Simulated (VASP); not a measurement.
# ZnSe (Pmm2) in VASP: single point with PBE

Aim: the single point of ZnSe with PBE.

Program: VASP 6.6.1. These are calculated values, not measurements. Logs are shortened: lines on timing, memory, paths and dates and some standing lists are left out, and cuts for length are marked.

### 1 The cell of the first run

Symmetry: Pmm2, No. 25, orthorhombic system. The conventional cell has a = 4.053 Å, b = 4.053 Å, c = 11.164 Å, α = 90.00°, β = 90.00°, γ = 90.00°. Within 3.3 Å of Zn (site symmetry mm2) lie 4 Se at 2.48 Å. Zn (site symmetry mm2) has 4 Se at 2.48 Å within 3.3 Å. Zn (site symmetry mm2) has 4 Se at 2.48 Å within 3.3 Å. Within 3.1 Å of Zn (site symmetry mm2) lie 4 Se at 2.32 to 2.48 Å. Within 3.3 Å of Se (site symmetry mm2) lie 4 Zn at 2.48 Å. Se (site symmetry mm2) has 4 Zn at 2.48 Å within 3.3 Å. Within 3.3 Å of Se (site symmetry mm2) lie 4 Zn at 2.48 Å. Within 3.1 Å of Se (site symmetry mm2) lie 4 Zn at 2.32 to 2.48 Å.

### 2 Single point, PBE (the distance across one plane changed)

Input file INCAR:

```
PREC = Accurate
ENCUT = 500
EDIFF = 1E-6
ISMEAR = 0
SIGMA = 0.05
LREAL = F
LASPH = T
NELM = 120
ALGO = Normal
ISIF = 2
LWAVE = F
LCHARG = F
GGA = PE
NBANDS = 46
GGA_COMPAT = F
```

Input file KPOINTS:

```
Automatic mesh
0
Gamma
  7 7 3
```

Input file POSCAR:

```
ZnSe
1.0
   -2.8659201399     -2.8659201399      0.0000000000
    2.8659201399     -2.8659201399      0.0000000000
    0.0000000000      0.0000000000     11.1636805597
Zn Se
4 4
Direct
    0.5000000000      0.5000000000      0.1925386608
    0.0000000000      0.0000000000      0.4492568753
    0.5000000000      0.5000000000      0.7059750897
    0.0000000000      0.0000000000      0.9626933042
    0.5000000000      0.0000000000      0.3208977681
    0.0000000000      0.5000000000      0.5776159825
    0.5000000000      0.0000000000      0.8343341969
    0.0000000000      0.5000000000      0.0641795536
```

Potentials or basis: VASP PAW PBE potentials, release 64 (Zn, Se).

The run is started by

```console
$ cat potpaw_PBE.64/Zn/POTCAR potpaw_PBE.64/Se/POTCAR > POTCAR
$ mpirun -np 1 vasp_std > vasp.out
```

OUTCAR:

```text
PREC = Accurate
   ENCUT = 500
   EDIFF = 1E-6
   ISMEAR = 0
   LREAL = F
   LASPH = T
   NELM = 120
   ISIF = 2
   GGA = PE

 ion  position               nearest neighbor table
   1  0.500  0.500  0.193-   8 2.48   8 2.48   5 2.48   5 2.48
   2  0.000  0.000  0.449-   6 2.48   6 2.48   5 2.48   5 2.48
   3  0.500  0.500  0.706-   6 2.48   6 2.48   7 2.48   7 2.48
   4  0.000  0.000  0.963-   8 2.32   8 2.32   7 2.48   7 2.48
   5  0.500  0.000  0.321-   2 2.48   2 2.48   1 2.48   1 2.48
   6  0.000  0.500  0.578-   2 2.48   3 2.48   2 2.48   3 2.48
   7  0.500  0.000  0.834-   3 2.48   3 2.48   4 2.48   4 2.48
   8  0.000  0.500  0.064-   4 2.32   4 2.32   1 2.48   1 2.48

  LATTYP: Found a simple tetragonal cell.
 ALAT       =     4.0530231305
 C/A-ratio  =     2.7544083022

  Lattice vectors:

 A1 = (  -2.8659201399,  -2.8659201399,   0.0000000000)
 A2 = (   2.8659201399,  -2.8659201399,   0.0000000000)
 A3 = (   0.0000000000,   0.0000000000,  11.1636805597)

Analysis of symmetry for initial positions (statically):
=====================================================================
 Subroutine PRICEL returns:
 Original cell was already a primitive cell.

 Routine SETGRP: Setting up the symmetry group for a
 simple tetragonal supercell.

 Subroutine GETGRP returns: Found  4 space group operations
 (whereof  4 operations were pure point group operations)
 out of a pool of 16 trial point group operations.

The static configuration has the point symmetry C_2v.

Analysis of symmetry for dynamics (positions and initial velocities):
=====================================================================
 Subroutine PRICEL returns:
 Original cell was already a primitive cell.

 Routine SETGRP: Setting up the symmetry group for a
 simple tetragonal supercell.

 Subroutine GETGRP returns: Found  4 space group operations
 (whereof  4 operations were pure point group operations)
 out of a pool of 16 trial point group operations.

The dynamic configuration has the point symmetry C_2v.

 Subroutine INISYM returns: Found  4 space group operations
 (whereof  4 operations are pure point group operations),
 and found     1 'primitive' translations

----------------------------------------------------------------------------------------

                                     Primitive cell

  volume of cell :     183.3857

  direct lattice vectors                    reciprocal lattice vectors
[... 105 lines left out ...]
   ISIF   =      2    stress and relaxation
   ISYM   =      2    0-nonsym 1-usesym 2-fastsym
   POTIM  = 0.5000    time-step for ionic-motion
   TEBEG  =    0.0;   TEEND  =   0.0 temperature during run
   PSTRESS=    0.0 pullay stress
   NELECT =      72.0000    total number of electrons
   NUPDOWN=      -1.0000    fix difference up-down
   EMIN   =  10.00;   EMAX   =-10.00  energy-range for DOS
   EFERMI =   0.00;   METHOD = LEGACY
   ISMEAR =     0;   SIGMA  =   0.05  broadening in eV -4-tet -1-fermi 0-gaus
   EFERMI_NEDOS =   21; number of points for ismear=-14 and -15
   IALGO  =     38    algorithm
   IMIX   =      4    mixing-type and parameters
     AMIX     =   0.40;   BMIX     =  1.00
     AMIX_MAG =   1.60;   BMIX_MAG =  1.00
  volume/ion in A,a.u.               =      22.92       154.69
  Fermi-wavevector in a.u.,A,eV,Ry     =   1.198755  2.265319 19.551760  1.437014
  Thomas-Fermi vector in A             =   2.334636
   LORBIT       =      0    0 simple, 1 ext, 2 COOP (PROOUT), +10 PAW based schemes
   GGA     = PE    functional components
   LHFCALC =     F    Hartree Fock is set to
   AEXX    =    0.0000 exact exchange contribution
   IVDW    =     0    specifies the selected vdW correction
   LEPSILON=     F    determine dielectric tensor
   LRPA    =     F    only Hartree local field effects (RPA)
 non-spin polarized calculation
 Gauss-broadening in eV      SIGMA  =   0.05
  energy-cutoff  :      500.00
  volume of cell :      183.39
 maximum number of plane-waves:      4705
 NGX is ok and might be reduce to    30
   NGX = 15   NGY = 15   NGZ = 41

 number of electron      72.0000021 magnetization

 Free energy of the ion-electron system (eV)
  ---------------------------------------------------
  ext. energy  EPLUGINS =         0.00000000
  ---------------------------------------------------
  free energy    TOTEN  =       -23.89572116 eV

  energy without entropy =      -23.89572116  energy(sigma->0) =      -23.89572116

 E-fermi :   1.8276     XC(G=0):  -9.2891

 val. band max:        1.5998658277   @ k =   0.0000   0.0000   0.0000
 cond. band min:       2.7900788932   @ k =   0.0000   0.0000   0.0000
 fundamental gap:      1.1902130655
 Fermi energy:         1.8275590415

 k-point     1 :       0.0000    0.0000    0.0000
  band No.  band energies     occupation
      1     -11.8353      2.00000
      2     -11.2386      2.00000
      3     -11.0267      2.00000
      4     -10.5358      2.00000
      5      -5.2285      2.00000
      6      -5.2016      2.00000
[... 1165 lines left out ...]
     45       7.9035      0.00000
     46       8.0772      0.00000

 [... further k-points ...]

------------------------ aborting loop because EDIFF is reached ----------------------------------------

  FORCE on cell =-STRESS in cart. coord.  units (eV):
  Direction    XX          YY          ZZ          XY          YZ          ZX
  --------------------------------------------------------------------------------------
  -------------------------------------------------------------------------------------
  Total        2.3515397      2.3515397      2.6329539     -1.2527905      0.0000000      0.0000000
  in kB       20.5445835     20.5445835     23.0032007    -10.9451940      0.0000000      0.0000000
  external PRESSURE =      21.3641225 kB  Pullay stress =       0.0000000 kB

 VOLUME and BASIS-vectors are now :
 -----------------------------------------------------------------------------
  energy-cutoff  :      500.00
  volume of cell :      183.39
      direct lattice vectors                 reciprocal lattice vectors
    -2.865920140 -2.865920140  0.000000000    -0.174464038 -0.174464038  0.000000000
     2.865920140 -2.865920140  0.000000000     0.174464038 -0.174464038  0.000000000
     0.000000000  0.000000000 11.163680560     0.000000000  0.000000000  0.089576193

 POSITION                                       TOTAL-FORCE (eV/Angst)
 -----------------------------------------------------------------------------------
      0.00000     -2.86592      2.14944        -0.000000     -0.000000      0.193687
      0.00000      0.00000      5.01536        -0.000000     -0.000000      0.074768
      0.00000     -2.86592      7.88128         0.000000      0.000000      0.074302
      0.00000      0.00000     10.74720        -0.000000     -0.000000     -1.285688
     -1.43296     -1.43296      3.58240        -0.000000     -0.000000     -0.067187
      1.43296     -1.43296      6.44832        -0.000000     -0.000000     -0.079032
     -1.43296     -1.43296      9.31424        -0.000000     -0.000000     -0.313247
      1.43296     -1.43296      0.71648        -0.000000     -0.000000      1.402398
 -----------------------------------------------------------------------------------
    total drift:                                0.000000     -0.000000      0.000883

  FREE ENERGIE OF THE ION-ELECTRON SYSTEM (eV)
  ---------------------------------------------------
  free  energy   TOTEN  =       -23.8957211590 eV

  energy  without entropy=      -23.8957211590  energy(sigma->0) =      -23.89572116
```

Wall time 3.2 min (1 thread of Oxide Virtual Turin-like, shared host); peak memory 0.34 GiB.

What came out:

```yaml
Free_energy: -23.8957 eV
Pressure: 2.1 GPa
Largest_force: 1.402 eV/Å
Band_gap_on_the_k_mesh: 1.19 eV
```

Forces on the atoms (eV/Å):
```
Zn   0.000  0.000  0.194
Zn   0.000  0.000  0.075
Zn   0.000  0.000  0.074
Zn   0.000  0.000 -1.286
Se   0.000  0.000 -0.067
Se   0.000  0.000 -0.079
Se   0.000  0.000 -0.313
Se   0.000  0.000  1.402
```

Stress tensor (GPa, compression positive):
```
 2.05 -1.09  0.00
-1.09  2.05  0.00
 0.00  0.00  2.30
```

Caveat: the cell differs from its parent crystal (the distance across one plane changed); forces of over 1 eV/Å act on the atoms, so gaps and moduli don't describe the material at rest.
